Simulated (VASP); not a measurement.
# PbO (P4/nmm) in VASP: single point with LDA

Aim: the single point of PbO with LDA.

Program: VASP 6.6.1. These are calculated values, not measurements. Logs are shortened: lines on timing, memory, paths and dates and some standing lists are left out, and cuts for length are marked.

## 1. The cell of the first run

It takes space group P4/nmm (No. 129, tetragonal). The conventional cell has a = 3.974 Å, b = 3.974 Å, c = 5.022 Å, α = 90.00°, β = 90.00°, γ = 90.00°. Within 3.1 Å of Pb (site symmetry 4mm) lie 4 O at 2.31 Å. Within 3.1 Å of O (site symmetry -4m2) lie 4 Pb at 2.31 Å and 4 O at 2.81 Å.

## 2. Single point, LDA

The input, INCAR:

```
SYSTEM = PbO
PREC     = Accurate       ! precision mode
ENCUT    = 1340           ! plane-wave cutoff, eV
EDIFF    = 1E-6           ! SCF threshold, eV
ISMEAR   = 0              ! smearing method
SIGMA    = 0.1            ! smearing width, eV
LREAL    = .FALSE.        ! projectors in reciprocal space
LASPH    = .TRUE.         ! aspherical terms in the spheres
NELM     = 120            ! most SCF steps
ALGO     = Normal         ! electronic algorithm
ISIF     = 2              ! what is computed and relaxed
LWAVE    = .FALSE.        ! write WAVECAR
LCHARG   = .FALSE.        ! write CHGCAR
GGA      = CA             ! functional
NBANDS   = 28             ! bands
GGA_COMPAT= .FALSE.
```

The input, KPOINTS:

```
Automatic mesh
0
G
  4 4 4
  0 0 0
```

The input, POSCAR:

```
PbO
1.0
    3.9744000000      0.0000000000      0.0000000000
    0.0000000000      3.9744000000      0.0000000000
    0.0000000000      0.0000000000      5.0220000000
Pb O
2 2
Direct
    0.0000000000      0.5000000000      0.2351000000
    0.5000000000      0.0000000000      0.7649000000
    0.0000000000      0.0000000000      0.0000000000
    0.5000000000      0.5000000000      0.0000000000
```

Potentials or basis: VASP PAW LDA potentials, release 64 (Pb_d, O_h).

The run is started by

```console
$ cat potpaw_LDA.64/Pb_d/POTCAR potpaw_LDA.64/O_h/POTCAR > POTCAR
$ mpirun -np 1 vasp_std > vasp.out
```

OUTCAR:

```text
SYSTEM = PbO
   PREC = Accurate
   ENCUT = 1340
   EDIFF = 1E-6
   ISMEAR = 0
   LREAL = .FALSE.
   LASPH = .TRUE.
   NELM = 120
   ISIF = 2
   GGA = CA

 ion  position               nearest neighbor table
   1  0.000  0.500  0.235-   3 2.31   4 2.31   3 2.31   4 2.31   2 3.67   2 3.67   2 3.67   2 3.67
                             2 3.87   2 3.87   2 3.87   2 3.87
   2  0.500  0.000  0.765-   3 2.31   4 2.31   4 2.31   3 2.31   1 3.67   1 3.67   1 3.67   1 3.67
                             1 3.87   1 3.87   1 3.87   1 3.87
   3  0.000  0.000  0.000-   1 2.31   2 2.31   1 2.31   2 2.31
   4  0.500  0.500  0.000-   1 2.31   2 2.31   2 2.31   1 2.31

  LATTYP: Found a simple tetragonal cell.
 ALAT       =     3.9744000000
 C/A-ratio  =     1.2635869565

  Lattice vectors:

 A1 = (   3.9744000000,   0.0000000000,   0.0000000000)
 A2 = (   0.0000000000,   3.9744000000,   0.0000000000)
 A3 = (   0.0000000000,   0.0000000000,   5.0220000000)

Analysis of symmetry for initial positions (statically):
=====================================================================
 Subroutine PRICEL returns:
 Original cell was already a primitive cell.

 Routine SETGRP: Setting up the symmetry group for a
 simple tetragonal supercell.

 Subroutine GETGRP returns: Found 16 space group operations
 (whereof  8 operations were pure point group operations)
 out of a pool of 16 trial point group operations.

The static configuration has the point symmetry D_2d.
 The point group associated with its full space group is D_4h.

Analysis of symmetry for dynamics (positions and initial velocities):
=====================================================================
 Subroutine PRICEL returns:
 Original cell was already a primitive cell.

 Routine SETGRP: Setting up the symmetry group for a
 simple tetragonal supercell.

 Subroutine GETGRP returns: Found 16 space group operations
 (whereof  8 operations were pure point group operations)
 out of a pool of 16 trial point group operations.

The dynamic configuration has the point symmetry D_2d.
 The point group associated with its full space group is D_4h.

 Subroutine INISYM returns: Found 16 space group operations
 (whereof  8 operations are pure point group operations),
 and found     1 'primitive' translations

----------------------------------------------------------------------------------------

                                     Primitive cell

  volume of cell :      79.3268

  direct lattice vectors                    reciprocal lattice vectors
     3.974400000  0.000000000  0.000000000     0.251610306  0.000000000  0.000000000
     0.000000000  3.974400000  0.000000000     0.000000000  0.251610306  0.000000000
     0.000000000  0.000000000  5.022000000     0.000000000  0.000000000  0.199123855

  length of vectors
     3.974400000  3.974400000  5.022000000     0.251610306  0.251610306  0.199123855

  position of ions in fractional coordinates (direct lattice)
     0.000000000  0.500000000  0.235100000
     0.500000000  0.000000000  0.764900000
     0.000000000  0.000000000  0.000000000
     0.500000000  0.500000000  0.000000000

  ion indices of the primitive-cell ions
   primitive index   ion index
                 1           1
                 2           2
                 3           3
                 4           4

----------------------------------------------------------------------------------------

 KPOINTS: Automatic mesh

Automatic generation of k-mesh.
 Grid dimensions read from file:
 generate k-points for:    4    4    4

 Generating k-lattice:

  Cartesian coordinates                     Fractional coordinates (reciprocal lattice)
     0.062902576  0.000000000  0.000000000     0.250000000  0.000000000  0.000000000
     0.000000000  0.062902576  0.000000000     0.000000000  0.250000000  0.000000000
     0.000000000  0.000000000  0.049780964     0.000000000  0.000000000  0.250000000

  Length of vectors
     0.062902576  0.062902576  0.049780964

  Shift w.r.t. Gamma in fractional coordinates (k-lattice)
     0.000000000  0.000000000  0.000000000

 Subroutine IBZKPT returns following result:
 ===========================================

 Found     18 irreducible k-points:

 Following reciprocal coordinates:
            Coordinates               Weight
  0.000000  0.000000  0.000000      1.000000
  0.250000  0.000000  0.000000      4.000000
  0.500000  0.000000  0.000000      2.000000
  0.250000  0.250000  0.000000      4.000000
  0.500000  0.250000  0.000000      4.000000
  0.500000  0.500000  0.000000      1.000000
[... 10 lines left out ...]
  0.500000  0.250000  0.500000      4.000000
  0.500000  0.500000  0.500000      1.000000
   k-points           NKPTS =     18   k-points in BZ     NKDIM =     18   number of bands    NBANDS=     28
   number of dos      NEDOS =    301   number of ions     NIONS =      4
   total plane-waves  NPLWV = 138240
   dimension x,y,z NGX =    48 NGY =   48 NGZ =   60
   dimension x,y,z NGXF=    96 NGYF=   96 NGZF=  120
   ions per type =               2   2
   NGX,Y,Z   is equivalent  to a cutoff of  20.08, 20.08, 19.86 a.u.
   NGXF,Y,Z  is equivalent  to a cutoff of  40.16, 40.16, 39.72 a.u.
 SYSTEM =  PbO
   PREC   = accura    normal or accurate (medium, high low for compatibility)
   ISTART =      0    job   : 0-new  1-cont  2-samecut
   ICHARG =      2    charge: 1-file 2-atom 10-const
   ISPIN  =      1    spin polarized calculation?
   LNONCOLLINEAR =      F non collinear calculations
   LSORBIT =      F    spin-orbit coupling
   LASPH  =      T    aspherical Exc in radial PAW
   ENCUT  = 1340.0 eV  98.49 Ry    9.92 a.u.  11.86 11.86 14.99*2*pi/ulx,y,z
   NELM   =    120;   NELMIN=  2; NELMDL= -5     # of ELM steps
   EDIFF  = 0.1E-05   stopping-criterion for ELM
   LREAL  =      F    real-space projection
   EDIFFG = 0.1E-04   stopping-criterion for IOM
   NSW    =      0    number of steps for IOM
   IBRION =     -1    ionic relax: 0-MD 1-quasi-New 2-CG
   NFREE  =      0    steps in history (QN), initial steepest desc. (CG)
   ISIF   =      2    stress and relaxation
   ISYM   =      2    0-nonsym 1-usesym 2-fastsym
   POTIM  = 0.5000    time-step for ionic-motion
   TEBEG  =    0.0;   TEEND  =   0.0 temperature during run
   PSTRESS=    0.0 pullay stress
   NELECT =      40.0000    total number of electrons
   NUPDOWN=      -1.0000    fix difference up-down
   EMIN   =  10.00;   EMAX   =-10.00  energy-range for DOS
   EFERMI =   0.00;   METHOD = LEGACY
   ISMEAR =     0;   SIGMA  =   0.10  broadening in eV -4-tet -1-fermi 0-gaus
   EFERMI_NEDOS =   21; number of points for ismear=-14 and -15
   IALGO  =     38    algorithm
   IMIX   =      4    mixing-type and parameters
     AMIX     =   0.40;   BMIX     =  1.00
     AMIX_MAG =   1.60;   BMIX_MAG =  1.00
  volume/ion in A,a.u.               =      19.83       133.83
  Fermi-wavevector in a.u.,A,eV,Ry     =   1.303031  2.462372 23.101207  1.697891
  Thomas-Fermi vector in A             =   2.434060
   LORBIT       =      0    0 simple, 1 ext, 2 COOP (PROOUT), +10 PAW based schemes
   GGA     = CA    functional components
   LHFCALC =     F    Hartree Fock is set to
   AEXX    =    0.0000 exact exchange contribution
   IVDW    =     0    specifies the selected vdW correction
   LEPSILON=     F    determine dielectric tensor
   LRPA    =     F    only Hartree local field effects (RPA)
 non-spin polarized calculation
 Gauss-broadening in eV      SIGMA  =   0.10
  energy-cutoff  :     1340.00
  volume of cell :       79.33
 maximum number of plane-waves:      8864
 NGX is ok and might be reduce to    48

 number of electron      39.9999998 magnetization

 Free energy of the ion-electron system (eV)
  ---------------------------------------------------
  ext. energy  EPLUGINS =         0.00000000
  ---------------------------------------------------
  free energy    TOTEN  =       -24.40397564 eV

  energy without entropy =      -24.40397564  energy(sigma->0) =      -24.40397564

 E-fermi :   5.5301     XC(G=0): -10.3015

 val. band max:        5.0325824328   @ k =   0.0000   0.0000   0.0000
 cond. band min:       6.2324865741   @ k =   0.5000   0.5000   0.0000
 fundamental gap:      1.1999041413
 Fermi energy:         5.5301293284

 k-point     1 :       0.0000    0.0000    0.0000
  band No.  band energies     occupation
      1     -13.1660      2.00000
      2     -12.6462      2.00000
      3     -10.9108      2.00000
      4     -10.9108      2.00000
      5     -10.8396      2.00000
      6     -10.8276      2.00000
[... 20 lines left out ...]
     27      12.5193      0.00000
     28      13.0601      0.00000

 k-point     2 :       0.2500    0.0000    0.0000
  band No.  band energies     occupation
      1     -13.0428      2.00000
      2     -12.6875      2.00000
      3     -10.8816      2.00000
      4     -10.8732      2.00000
      5     -10.7927      2.00000
      6     -10.7924      2.00000
[... 20 lines left out ...]
     27      13.0193      0.00000
     28      15.8726      0.00000

 k-point     3 :       0.5000    0.0000    0.0000
  band No.  band energies     occupation
      1     -12.8293      2.00000
      2     -12.8293      2.00000
      3     -10.8171      2.00000
      4     -10.8171      2.00000
      5     -10.8040      2.00000
      6     -10.8040      2.00000
[... 20 lines left out ...]
     27      14.1831      0.00000
     28      14.1831      0.00000

 k-point     4 :       0.2500    0.2500    0.0000
  band No.  band energies     occupation
      1     -12.9558      2.00000
      2     -12.7149      2.00000
      3     -10.8669      2.00000
      4     -10.8146      2.00000
      5     -10.7704      2.00000
      6     -10.7633      2.00000
[... 392 lines left out ...]
     27      15.4691      0.00000
     28      16.0746      0.00000

 k-point    17 :       0.5000    0.2500    0.5000
  band No.  band energies     occupation
      1     -12.8165      2.00000
      2     -12.8165      2.00000
      3     -10.8255      2.00000
      4     -10.8255      2.00000
      5     -10.7584      2.00000
      6     -10.7584      2.00000
[... 20 lines left out ...]
     27      15.7721      0.00000
     28      15.7721      0.00000

 k-point    18 :       0.5000    0.5000    0.5000
  band No.  band energies     occupation
      1     -12.7988      2.00000
      2     -12.7988      2.00000
      3     -10.7661      2.00000
      4     -10.7661      2.00000
      5     -10.7287      2.00000
      6     -10.7287      2.00000
[... 20 lines left out ...]
     27      15.9746      0.00000
     28      15.9746      0.00000

------------------------ aborting loop because EDIFF is reached ----------------------------------------

  FORCE on cell =-STRESS in cart. coord.  units (eV):
  Direction    XX          YY          ZZ          XY          YZ          ZX
  --------------------------------------------------------------------------------------
  -------------------------------------------------------------------------------------
  Total       -0.9016236     -0.9016236     -0.6479619      0.0000000      0.0000000      0.0000000
  in kB      -18.2102543    -18.2102543    -13.0870027      0.0000000      0.0000000      0.0000000
  external PRESSURE =     -16.5025037 kB  Pullay stress =       0.0000000 kB

 VOLUME and BASIS-vectors are now :
 -----------------------------------------------------------------------------
  energy-cutoff  :     1340.00
  volume of cell :       79.33
      direct lattice vectors                 reciprocal lattice vectors
     3.974400000  0.000000000  0.000000000     0.251610306  0.000000000  0.000000000
     0.000000000  3.974400000  0.000000000     0.000000000  0.251610306  0.000000000
     0.000000000  0.000000000  5.022000000     0.000000000  0.000000000  0.199123855

 POSITION                                       TOTAL-FORCE (eV/Angst)
 -----------------------------------------------------------------------------------
      0.00000      1.98720      1.18067         0.000000      0.000000     -0.107333
      1.98720      0.00000      3.84133        -0.000000      0.000000      0.107333
      0.00000      0.00000      0.00000         0.000000      0.000000      0.000000
      1.98720      1.98720      0.00000         0.000000      0.000000      0.000000
 -----------------------------------------------------------------------------------
    total drift:                                0.000000      0.000000     -0.000000

  FREE ENERGIE OF THE ION-ELECTRON SYSTEM (eV)
  ---------------------------------------------------
  free  energy   TOTEN  =       -24.4039756359 eV

  energy  without entropy=      -24.4039756359  energy(sigma->0) =      -24.40397564
```

Wall time 2.4 min (1 thread of AMD EPYC 7R43 (Zen 3), shared host); peak memory 0.32 GiB.

Results:

* Free energy: -24.4040 eV
* Pressure: -1.7 GPa
* Largest force: 0.107 eV/Å
* Band gap on the k mesh: 1.20 eV (least direct gap 2.26 eV)

Forces on the atoms (eV/Å):
```
Pb   0.000  0.000 -0.107
Pb   0.000  0.000  0.107
O    0.000  0.000  0.000
O    0.000  0.000  0.000
```

Stress tensor (GPa, compression positive):
```
-1.82  0.00  0.00
 0.00 -1.82  0.00
 0.00  0.00 -1.31
```

Levels at points of the mesh, in eV from the valence-band top:
```tsv
k point	band 18	band 19	band 20	band 21	band 22	band 23
(0.00, 0.00, 0.00)	-1.71	-1.71	0.00	2.31	5.30	5.65
(0.50, 0.00, 0.00)	-3.07	-1.66	-1.66	3.35	3.35	6.46
(0.50, 0.50, 0.00)	-1.63	-1.07	-1.07	1.20	1.20	5.22
(0.00, 0.00, 0.50)	-1.73	-1.73	-0.93	1.81	3.97	3.97
(0.50, 0.00, 0.50)	-3.04	-0.98	-0.98	3.04	3.04	6.30
(0.50, 0.50, 0.50)	-2.22	-1.07	-1.07	3.46	3.46	4.67
```

Caveat: spin-orbit coupling is left out, which moves the levels of the heavy elements. Expect the measured gap to be larger: semilocal functionals such as LDA lack the derivative discontinuity.
